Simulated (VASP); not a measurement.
**PbF2: relaxation of cell and atoms with PBE+D4**

The system is PbF2.

```xyz
3
Lattice="0.0000 2.9811 2.9811 2.9811 0.0000 2.9811 2.9811 2.9811 0.0000" Properties=species:S:1:pos:R:3 pbc="T T T"
Pb    0.0000    0.0000    0.0000
F     1.4906    1.4906    1.4906
F     4.4717    4.4717    4.4717
```

- Program: VASP 6.6.1
- Task: relaxation of cell and atoms
- Functional: PBE
- Dispersion: D4
- Potentials or basis: VASP PAW PBE potentials, release 64 (Pb_d, F)
- Cutoff: 600 eV
- k mesh: 6 × 6 × 6
- Occupations: fermi-dirac, width 0.02 eV
- Spin: no spin polarisation
- Dipole correction: no
- Further INCAR settings: ALGO = Normal; EDIFF = 1e-07; IBRION = 2; EDIFFG = -0.005; NSW = 80; ISIF = 3

```json
{
  "Relaxed volume": "17.91 Å³/atom",
  "Relaxed cell": "a = 4.236 Å, b = 4.236 Å, c = 4.236 Å, α = 60.00°, β = 60.00°, γ = 60.00°",
  "Space group after relaxing (to 0.1 Å)": "Fm-3m (No. 225)",
  "Energy gained by relaxing": "2.5 meV/atom",
  "Ionic steps": "5",
  "Pressure after relaxing": "0.0 GPa",
  "Band gap on the k mesh": "4.43 eV (least direct gap 4.56 eV)",
  "Dispersion energy per atom": "-0.189 eV"
}
```

Step by step:
```tsv
step	energy change (eV)	largest force (eV/Å)	pressure (GPa)	volume (Å³)
1	0.0000	0.0000	3.38	52.99
2	0.0218	0.0000	-3.49	55.90
3	-0.0073	0.0000	-0.31	53.82
4	-0.0074	0.0000	-0.07	53.75
5	-0.0074	0.0000	0.00	53.73
```

Final structure:
```
Pb F
1.0
     0.00000    2.99500    2.99500
     2.99500    0.00000    2.99500
     2.99500    2.99500    0.00000
Pb F
1 2
Direct
  0.00000 0.00000 0.00000
  0.25000 0.25000 0.25000
  0.75000 0.75000 0.75000
```

Levels at points of the mesh, in eV from the valence-band top:
| k point | band 12 | band 13 | band 14 | band 15 | band 16 | band 17 |
| --- | --- | --- | --- | --- | --- | --- |
| (0.00, 0.00, 0.00) | -1.77 | -1.77 | -1.77 | 6.75 | 6.75 | 6.75 |
| (0.50, 0.00, 0.00) | -1.94 | -1.94 | 0.00 | 5.04 | 7.58 | 7.58 |
| (0.50, 0.50, 0.00) | -1.37 | -1.37 | -0.13 | 4.43 | 7.80 | 7.80 |

Wall time 70 s on 1 thread of AMD EPYC 7R13 Processor (Zen 3), on a shared host, peak memory 0.18 GiB.

Caveat: spin-orbit coupling is left out, which moves the levels of the heavy elements. PBE gaps usually lie below the measured ones, often by a third to a half.
